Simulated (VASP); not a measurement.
Set up this calculation in VASP 6.6.1, as the native input.

| Property | Result |
| --- | --- |
| Task | single point |
| Functional | r2SCAN |
| Dispersion | rVV10 |
| Potentials or basis | VASP PAW PBE potentials, release 64 (B, P) |
| Cutoff | 460 eV |
| k mesh | 12 × 12 × 1 |
| Occupations | gaussian, width 0.04 eV |
| Spin | no spin polarisation |
| Dipole correction | yes |
| Further INCAR settings | ALGO = Normal; EDIFF = 1e-06; NBANDS = 11 |

BP, a slab with vacuum:

```
B P
1.0
     3.24895    0.00000    0.00000
    -1.62448    2.81368    0.00000
     0.00000    0.00000   22.80000
B P
1 1
Direct
  0.33333 0.66667 0.33116
  0.66667 0.33333 0.33146
```

The input as run:

POSCAR

```
BP
1.0
    3.2489531459      0.0000000000      0.0000000000
   -1.6244765729      2.8136759601      0.0000000000
    0.0000000000      0.0000000000     22.8000000000
B P
1 1
Direct
    0.3333333333      0.6666666667      0.3311618116
    0.6666666667      0.3333333333      0.3314567439
```

INCAR.step1

```
  PREC = Accurate
  ENCUT = 460
  ISMEAR = 0
  SIGMA = 0.04
  LREAL = F
  LASPH = T
  NELM = 120
  LDIPOL = T
  IDIPOL = 3
  DIPOL = 0.5 0.5 0.331
  NBANDS = 11
  GGA = PE
  ALGO = Normal
  EDIFF = 1E-5
  LWAVE = T
  LCHARG = F
  GGA_COMPAT = F
  NELMDL = -8
```

INCAR.step2

```
  PREC = Accurate
  ENCUT = 460
  EDIFF = 1E-6
  ISMEAR = 0
  SIGMA = 0.04
  LREAL = F
  LASPH = T
  NELM = 120
  ALGO = Normal
  ISIF = 2
  LWAVE = F
  LCHARG = F
  LDIPOL = T
  IDIPOL = 3
  DIPOL = 0.5 0.5 0.331
  METAGGA = R2SCAN
  LMIXTAU = T
  LUSE_VDW = T
  IVDW_NL = 2
  BPARAM = 11.95
  CPARAM = 0.0093
  NBANDS = 11
  ISTART = 1
  GGA_COMPAT = F
```

KPOINTS

```
Automatic mesh
0
Gamma
  12 12 1
```

Potentials or basis: VASP PAW PBE potentials, release 64 (B, P).

Launch:

```console
$ cat potpaw_PBE.64/B/POTCAR potpaw_PBE.64/P/POTCAR > POTCAR
$ cp INCAR.step1 INCAR
$ mpirun -np 1 vasp_std > vasp.out
$ cp INCAR.step2 INCAR
$ mpirun -np 1 vasp_std > vasp.out
```

It gave:

```json
{
  "Largest force": "0.020 eV/Å",
  "Band gap on the k mesh": "1.15 eV"
}
```

Caveat: the PAW data sets were made with another functional, which shifts forces and pressure a little.

It took 3.4 min on 1 thread of Intel Xeon 8481C, on a shared host, peak memory 0.65 GiB.
